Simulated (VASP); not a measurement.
RbSbCl3:

```
Rb Sb Cl
1.0
     5.41564    0.00000    0.00000
     0.00000    5.41564    0.00000
     0.00000    0.00000    5.41564
Rb Sb Cl
1 1 3
Direct
  0.00000 0.00000 0.00000
  0.50000 0.50000 0.50000
  0.00000 0.50000 0.50000
  0.50000 0.00000 0.50000
  0.50000 0.50000 0.00000
```

* Program: VASP 6.6.1
* Task: relaxation of cell and atoms
* Functional: PBE
* Potentials or basis: VASP PAW PBE potentials, release 64 (Rb_sv, Sb, Cl)
* Cutoff: 500 eV
* k mesh: 4 × 4 × 4
* Occupations: fermi-dirac, width 0.1 eV
* Spin: no spin polarisation

At the start: pressure 2.2 GPa; volume 31.77 Å³/atom.

Task: How do energy, volume and symmetry change on relaxing?

Result: Over 3 steps the energy falls by 14.3 meV/atom and the volume is 34.04 Å³/atom (+7.2 %); space group Pm-3m (No. 221, to 0.1 Å) before and after.

Step by step:
```
step  energy change (eV)  largest force (eV/Å)  pressure (GPa)  volume (Å³)
   1              0.0000                0.0000            2.16       158.84
   2             -0.0709                0.0000            0.20       168.90
   3             -0.0717                0.0000            0.00       170.22
```

Final structure:
```
CELL_PARAMETERS angstrom
5.54201 0.00000 0.00000
0.00000 5.54201 0.00000
0.00000 0.00000 5.54201
ATOMIC_POSITIONS crystal
Rb 0.00000 0.00000 0.00000
Sb 0.50000 0.50000 0.50000
Cl 0.00000 0.50000 0.50000
Cl 0.50000 0.00000 0.50000
Cl 0.50000 0.50000 0.00000
```

Caveat: an odd number of electrons without spin polarisation forces a metal; a magnetic or distorted state may lie lower.

Timing: the PBE cell relaxation behind this (5 atoms in its input) took 1.9 min of wall time on one MPI rank of Intel Xeon (Emerald Rapids). Command: `mpirun -np 1 vasp_std > vasp.out`. The host was shared, so the time is rough.
